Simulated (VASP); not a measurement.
A run of VASP 6.6.1 is set up as follows.

Contents of INCAR:

```
  ALGO = Fast
  EDIFF = 1E-7
  ENCUT = 520
  GGA = PE
  ISIF = 2
  ISMEAR = 0
  LASPH = T
  LCHARG = F
  LREAL = F
  LWAVE = F
  NBANDS = 44
  NELM = 80
  PREC = Accurate
  SIGMA = 0.2
```

File KPOINTS:

```
k-points
0
Gamma
  6 6 2
```

POSCAR

```
Ca5SnN
1.0
    3.6895589087      0.0000000000      0.0000000000
   -1.8447794544      3.1952517437      0.0000000000
    0.0000000000      0.0000000000     17.9924205922
Ca Sn N
5 1 1
Direct
    0.3333333333      0.6666666667      0.4777769693
    0.6666666667      0.3333333333      0.6639647763
    0.3333333333      0.6666666667      0.0447164483
    0.6666666667      0.3333333333      0.1824676728
    0.0000000000      0.0000000000      0.8443677917
    0.0000000000      0.0000000000      0.3374372768
    0.0000000000      0.0000000000      0.1092690647
```

Potentials or basis: VASP PAW PBE potentials, release 64 (Ca_sv, Sn_d, N).

Launch:

```console
$ cat potpaw_PBE.64/Ca_sv/POTCAR potpaw_PBE.64/Sn_d/POTCAR potpaw_PBE.64/N/POTCAR > POTCAR
$ mpirun -np 1 vasp_std > vasp.out
```

Q: Predict the band gap on the k mesh.

A: Zero (an odd number of electrons rules out a gap without spin polarisation).

Q: Predict the largest force.

A: 0.051 eV/Å.

Forces on the atoms (eV/Å):
```
Ca   0.000  0.000  0.051
Ca   0.000  0.000 -0.048
Ca   0.000  0.000 -0.047
Ca   0.000  0.000  0.000
Ca   0.000  0.000  0.029
Sn   0.000  0.000 -0.004
N    0.000  0.000  0.020
```

Caveat: spin-orbit coupling is left out, which moves the levels of the heavy elements.

Run time: the PBE single point behind this (7 atoms in its input) needed 22 min of wall time on one MPI rank of AMD EPYC 9755. The host was shared, so the time is rough.
